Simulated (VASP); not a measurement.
# HoS4 (P6/mmm) in VASP: a series of runs

Runs on HoS4. Level: PBE. Tasks: single point.

Program: VASP 6.6.1. These are calculated values, not measurements. Logs are shortened: lines on timing, memory, paths and dates and some standing lists are left out, and cuts for length are marked.

## (1) The cell of the first run

Symmetry: P6/mmm, No. 191, hexagonal system. The conventional cell has a = 5.393 Å, b = 5.393 Å, c = 4.931 Å, α = 90.00°, β = 90.00°, γ = 120.00°. Ho (site symmetry 6/mmm) has 2 S at 2.47 Å within 3.3 Å. Within 3.7 Å of S (site symmetry mmm) lie 6 S at 2.70 Å and 4 Ho at 3.65 Å. Within 3.3 Å of S (site symmetry 6/mmm) lie 2 Ho at 2.47 Å and 6 S at 2.70 Å.

The cell was built from a structure type or drawn by symmetry, and may not be a known phase.

## (2) Single point, PBE

File INCAR:

```
ALGO = Normal
EDIFF = 1E-6
ENCUT = 500
GGA = PE
GGA_COMPAT = False
ISIF = 2
ISMEAR = 0
LASPH = True
LCHARG = False
LMAXMIX = 6
LREAL = False
LWAVE = False
NBANDS = 24
NELM = 200
PREC = Accurate
SIGMA = 0.1
```

File KPOINTS:

```
k-points
0
Gamma
  3 3 4
```

File POSCAR:

```
HoS4
1.0
    5.3927485716      0.0000000026      0.0000000000
   -2.6963742881      4.6702572579      0.0000000000
    0.0000000000      0.0000000000      4.9310217195
Ho S
1 4
Direct
    0.0000000000      0.0000000000      0.0000000000
    0.5000000000      0.0000000000      0.5000000000
    0.0000000000      0.5000000000      0.5000000000
    0.5000000000      0.5000000000      0.5000000000
    0.0000000000      0.0000000000      0.5000000000
```

Potentials or basis: VASP PAW PBE potentials, release 64 (Ho_3, S), 4f in core.

Started as:

```
$ cat potpaw_PBE.64/Ho_3/POTCAR potpaw_PBE.64/S/POTCAR > POTCAR
$ mpirun -np 1 vasp_std > vasp.out
```

OUTCAR:

```text
EDIFF = 1E-6
   ENCUT = 500
   GGA = PE
   ISIF = 2
   ISMEAR = 0
   LASPH = True
   LREAL = False
   NELM = 200
   PREC = Accurate

 ion  position               nearest neighbor table
   1  0.000  0.000  0.000-   5 2.47   5 2.47
   2  0.500  0.000  0.500-   3 2.70   3 2.70   5 2.70   5 2.70   4 2.70   4 2.70
   3  0.000  0.500  0.500-   2 2.70   2 2.70   4 2.70   4 2.70   5 2.70   5 2.70
   4  0.500  0.500  0.500-   5 2.70   5 2.70   3 2.70   3 2.70   2 2.70   2 2.70
   5  0.000  0.000  0.500-   1 2.47   1 2.47   4 2.70   4 2.70   2 2.70   2 2.70   3 2.70   3 2.70

  LATTYP: Found a hexagonal cell.
 ALAT       =     5.3927485716
 C/A-ratio  =     0.9143800520

  Lattice vectors:

 A1 = (   5.3927485716,   0.0000000026,   0.0000000000)
 A2 = (  -2.6963742881,   4.6702572579,   0.0000000000)
 A3 = (   0.0000000000,   0.0000000000,   4.9310217195)

Analysis of symmetry for initial positions (statically):
=====================================================================
 Subroutine PRICEL returns:
 Original cell was already a primitive cell.

 Routine SETGRP: Setting up the symmetry group for a
 hexagonal supercell.

 Subroutine GETGRP returns: Found 24 space group operations
 (whereof 24 operations were pure point group operations)
 out of a pool of 24 trial point group operations.

The static configuration has the point symmetry D_6h.

Analysis of symmetry for dynamics (positions and initial velocities):
=====================================================================
 Subroutine PRICEL returns:
 Original cell was already a primitive cell.

 Routine SETGRP: Setting up the symmetry group for a
 hexagonal supercell.

 Subroutine GETGRP returns: Found 24 space group operations
 (whereof 24 operations were pure point group operations)
 out of a pool of 24 trial point group operations.

The dynamic configuration has the point symmetry D_6h.

 Subroutine INISYM returns: Found 24 space group operations
 (whereof 24 operations are pure point group operations),
 and found     1 'primitive' translations

----------------------------------------------------------------------------------------

                                     Primitive cell

  volume of cell :     124.1904

  direct lattice vectors                    reciprocal lattice vectors
     5.392748572  0.000000003  0.000000000     0.185434197  0.107060484  0.000000000
    -2.696374288  4.670257258  0.000000000    -0.000000000  0.214120967  0.000000000
     0.000000000  0.000000000  4.931021720     0.000000000  0.000000000  0.202797728

  length of vectors
     5.392748572  5.392748572  4.931021720     0.214120967  0.214120967  0.202797728

  position of ions in fractional coordinates (direct lattice)
     0.000000000  0.000000000  0.000000000
     0.500000000  0.000000000  0.500000000
     0.000000000  0.500000000  0.500000000
     0.500000000  0.500000000  0.500000000
     0.000000000  0.000000000  0.500000000

  ion indices of the primitive-cell ions
   primitive index   ion index
                 1           1
                 2           2
                 3           3
                 4           4
                 5           5

----------------------------------------------------------------------------------------

 KPOINTS: k-points

Automatic generation of k-mesh.
 Grid dimensions read from file:
 generate k-points for:    3    3    4

 Generating k-lattice:

  Cartesian coordinates                     Fractional coordinates (reciprocal lattice)
     0.061811399  0.035686828  0.000000000     0.333333333  0.000000000  0.000000000
    -0.000000000  0.071373656  0.000000000     0.000000000  0.333333333  0.000000000
     0.000000000  0.000000000  0.050699432     0.000000000  0.000000000  0.250000000

  Length of vectors
     0.071373656  0.071373656  0.050699432

  Shift w.r.t. Gamma in fractional coordinates (k-lattice)
     0.000000000  0.000000000  0.000000000

 Subroutine IBZKPT returns following result:
 ===========================================

 Found      9 irreducible k-points:

 Following reciprocal coordinates:
            Coordinates               Weight
  0.000000  0.000000  0.000000      1.000000
  0.333333  0.000000  0.000000      6.000000
  0.333333  0.333333  0.000000      2.000000
  0.000000  0.000000  0.250000      2.000000
  0.333333  0.000000  0.250000     12.000000
  0.333333  0.333333  0.250000      4.000000
  0.000000  0.000000  0.500000      1.000000
  0.333333  0.000000  0.500000      6.000000
  0.333333  0.333333  0.500000      2.000000
   k-points           NKPTS =      9   k-points in BZ     NKDIM =      9   number of bands    NBANDS=     24
   number of dos      NEDOS =    301   number of ions     NIONS =      5
   total plane-waves  NPLWV =  57600
   dimension x,y,z NGX =    40 NGY =   40 NGZ =   36
   dimension x,y,z NGXF=    80 NGYF=   80 NGZF=   72
   ions per type =               1   4
   NGX,Y,Z   is equivalent  to a cutoff of  12.33, 12.33, 12.14 a.u.
   NGXF,Y,Z  is equivalent  to a cutoff of  24.66, 24.66, 24.27 a.u.
 SYSTEM =  unknown system
   PREC   = accura    normal or accurate (medium, high low for compatibility)
   ISTART =      0    job   : 0-new  1-cont  2-samecut
   ICHARG =      2    charge: 1-file 2-atom 10-const
   ISPIN  =      1    spin polarized calculation?
   LNONCOLLINEAR =      F non collinear calculations
   LSORBIT =      F    spin-orbit coupling
   LASPH  =      T    aspherical Exc in radial PAW
   ENCUT  =  500.0 eV  36.75 Ry    6.06 a.u.   9.83  9.83  8.99*2*pi/ulx,y,z
   NELM   =    200;   NELMIN=  2; NELMDL= -5     # of ELM steps
   EDIFF  = 0.1E-05   stopping-criterion for ELM
   LREAL  =      F    real-space projection
   EDIFFG = 0.1E-04   stopping-criterion for IOM
   NSW    =      0    number of steps for IOM
   IBRION =     -1    ionic relax: 0-MD 1-quasi-New 2-CG
   NFREE  =      0    steps in history (QN), initial steepest desc. (CG)
   ISIF   =      2    stress and relaxation
   ISYM   =      2    0-nonsym 1-usesym 2-fastsym
   POTIM  = 0.5000    time-step for ionic-motion
   TEBEG  =    0.0;   TEEND  =   0.0 temperature during run
   PSTRESS=    0.0 pullay stress
   NELECT =      33.0000    total number of electrons
   NUPDOWN=      -1.0000    fix difference up-down
   EMIN   =  10.00;   EMAX   =-10.00  energy-range for DOS
   EFERMI =   0.00;   METHOD = LEGACY
   ISMEAR =     0;   SIGMA  =   0.10  broadening in eV -4-tet -1-fermi 0-gaus
   EFERMI_NEDOS =   21; number of points for ismear=-14 and -15
   IALGO  =     38    algorithm
   IMIX   =      4    mixing-type and parameters
     AMIX     =   0.40;   BMIX     =  1.00
     AMIX_MAG =   1.60;   BMIX_MAG =  1.00
  volume/ion in A,a.u.               =      24.84       167.62
  Fermi-wavevector in a.u.,A,eV,Ry     =   1.052487  1.988913 15.071574  1.107729
  Thomas-Fermi vector in A             =   2.187572
   LORBIT       =      0    0 simple, 1 ext, 2 COOP (PROOUT), +10 PAW based schemes
   GGA     = PE    functional components
   LHFCALC =     F    Hartree Fock is set to
   AEXX    =    0.0000 exact exchange contribution
   IVDW    =     0    specifies the selected vdW correction
   LEPSILON=     F    determine dielectric tensor
   LRPA    =     F    only Hartree local field effects (RPA)
 non-spin polarized calculation
 Gauss-broadening in eV      SIGMA  =   0.10
  energy-cutoff  :      500.00
  volume of cell :      124.19
 maximum number of plane-waves:      3174
 NGX is ok and might be reduce to    40
   NGX = 19   NGY = 19   NGZ = 17

 number of electron      33.0000002 magnetization

 Free energy of the ion-electron system (eV)
  ---------------------------------------------------
  ext. energy  EPLUGINS =         0.00000000
  ---------------------------------------------------
  free energy    TOTEN  =       -19.58826729 eV

  energy without entropy =      -19.56773814  energy(sigma->0) =      -19.57800271

 E-fermi :   4.3129     XC(G=0):  -9.0184

 val. band max:        4.1745130350   @ k =   0.3333   0.0000   0.0000
 cond. band min:       4.3725466997   @ k =   0.3333   0.0000   0.2500
 fundamental gap:      0.1980336646
 Fermi energy:         4.3128762248

 k-point     1 :       0.0000    0.0000    0.0000
  band No.  band energies     occupation
      1     -21.7031      2.00000
      2     -21.7031      2.00000
      3     -21.5557      2.00000
      4     -11.7907      2.00000
      5      -8.2734      2.00000
      6      -7.4438      2.00000
[... 16 lines left out ...]
     23       7.4757      0.00000
     24       7.5354      0.00000

 k-point     2 :       0.3333    0.0000    0.0000
  band No.  band energies     occupation
      1     -21.7053      2.00000
      2     -21.7037      2.00000
      3     -21.5554      2.00000
      4     -11.1932      2.00000
      5      -9.3787      2.00000
      6      -8.0612      2.00000
[... 16 lines left out ...]
     23       6.0557      0.00000
     24       6.7083      0.00000

 k-point     3 :       0.3333    0.3333    0.0000
  band No.  band energies     occupation
      1     -21.7052      2.00000
      2     -21.7052      2.00000
      3     -21.5552      2.00000
      4     -10.4692      2.00000
      5      -9.6233      2.00000
      6      -9.6233      2.00000
[... 16 lines left out ...]
     23       5.8032      0.00000
     24       5.8032      0.00000

 k-point     4 :       0.0000    0.0000    0.2500
  band No.  band energies     occupation
      1     -21.7022      2.00000
      2     -21.7022      2.00000
      3     -21.5903      2.00000
      4     -11.6382      2.00000
      5      -8.0330      2.00000
      6      -7.4307      2.00000
[... 16 lines left out ...]
     23       7.5674      0.00000
     24       7.5674      0.00000

 k-point     5 :       0.3333    0.0000    0.2500
  band No.  band energies     occupation
      1     -21.7043      2.00000
      2     -21.7028      2.00000
      3     -21.5895      2.00000
      4     -11.0287      2.00000
      5      -9.2724      2.00000
      6      -7.9533      2.00000
[... 16 lines left out ...]
     23       6.5795      0.00000
     24       6.8178      0.00000

 k-point     6 :       0.3333    0.3333    0.2500
  band No.  band energies     occupation
      1     -21.7042      2.00000
      2     -21.7042      2.00000
      3     -21.5892      2.00000
      4     -10.1656      2.00000
      5      -9.6210      2.00000
      6      -9.6210      2.00000
[... 16 lines left out ...]
     23       6.5739      0.00000
     24       6.5739      0.00000

 k-point     7 :       0.0000    0.0000    0.5000
  band No.  band energies     occupation
      1     -21.7014      2.00000
      2     -21.7014      2.00000
      3     -21.6243      2.00000
      4     -11.4880      2.00000
      5      -7.7195      2.00000
      6      -7.4176      2.00000
[... 16 lines left out ...]
     23       7.6349      0.00000
     24       7.6349      0.00000

 k-point     8 :       0.3333    0.0000    0.5000
  band No.  band energies     occupation
      1     -21.7033      2.00000
      2     -21.7019      2.00000
      3     -21.6231      2.00000
      4     -10.8762      2.00000
      5      -9.1489      2.00000
      6      -7.7901      2.00000
[... 16 lines left out ...]
     23       7.2824      0.00000
     24       7.7352      0.00000

 k-point     9 :       0.3333    0.3333    0.5000
  band No.  band energies     occupation
      1     -21.7032      2.00000
      2     -21.7032      2.00000
      3     -21.6225      2.00000
      4      -9.8315      2.00000
      5      -9.6187      2.00000
      6      -9.6187      2.00000
[... 16 lines left out ...]
     23       7.3110      0.00000
     24       7.3110      0.00000

------------------------ aborting loop because EDIFF is reached ----------------------------------------

  FORCE on cell =-STRESS in cart. coord.  units (eV):
  Direction    XX          YY          ZZ          XY          YZ          ZX
  --------------------------------------------------------------------------------------
  -------------------------------------------------------------------------------------
  Total       -0.1799175     -0.1799175      0.3867671      0.0000000      0.0000000      0.0000000
  in kB       -2.3211117     -2.3211117      4.9896739      0.0000000      0.0000000      0.0000000
  external PRESSURE =       0.1158168 kB  Pullay stress =       0.0000000 kB

 VOLUME and BASIS-vectors are now :
 -----------------------------------------------------------------------------
  energy-cutoff  :      500.00
  volume of cell :      124.19
      direct lattice vectors                 reciprocal lattice vectors
     5.392748572  0.000000003  0.000000000     0.185434197  0.107060484  0.000000000
    -2.696374288  4.670257258  0.000000000    -0.000000000  0.214120967  0.000000000
     0.000000000  0.000000000  4.931021720     0.000000000  0.000000000  0.202797728

 POSITION                                       TOTAL-FORCE (eV/Angst)
 -----------------------------------------------------------------------------------
      0.00000      0.00000      0.00000        -0.000000      0.000000      0.000000
      2.69637      0.00000      2.46551        -0.000000      0.000000      0.000000
     -1.34819      2.33513      2.46551        -0.000000      0.000000      0.000000
      1.34819      2.33513      2.46551         0.000000      0.000000      0.000000
      0.00000      0.00000      2.46551        -0.000000      0.000000      0.000000
 -----------------------------------------------------------------------------------
    total drift:                                0.000000      0.000000     -0.000000

  FREE ENERGIE OF THE ION-ELECTRON SYSTEM (eV)
  ---------------------------------------------------
  free  energy   TOTEN  =       -19.5882672872 eV

  energy  without entropy=      -19.5677381404  energy(sigma->0) =      -19.57800271
```

Wall time 41 s (1 thread of AMD EPYC 9R14 (Zen 4), shared host); peak memory 0.2 GiB.

Results:

```
Free energy            : -19.5883 eV
Pressure               : 0.0 GPa
Band gap on the k mesh : zero (an odd number of electrons rules out a gap without spin polarisation)
```

Stress tensor (GPa, compression positive):
```
-0.23  0.00  0.00
 0.00 -0.23  0.00
 0.00  0.00  0.50
```

Levels at points of the mesh, in eV from the Fermi level:
| k point | band 12 | band 13 | band 14 | band 15 | band 16 | band 17 | band 18 | band 19 | band 20 | band 21 |
| --- | --- | --- | --- | --- | --- | --- | --- | --- | --- | --- |
| (0.00, 0.00, 0.00) | -2.01 | -1.55 | -1.55 | -0.79 | 0.22 | 0.22 | 0.53 | 0.53 | 0.69 | 1.17 |
| (0.00, 0.00, 0.50) | -4.10 | -2.18 | -2.18 | 0.17 | 0.17 | 0.71 | 1.66 | 2.10 | 2.10 | 2.67 |

Caveat: the k points lie up to 0.45 Å⁻¹ apart, too coarse for converged energies and pressures of a metal; spin-orbit coupling is left out, which moves the levels of the heavy elements; the 4f electrons are frozen in the core, so they carry no moment and show no levels; the run has no spin polarisation.

[end of part 1 of 2]
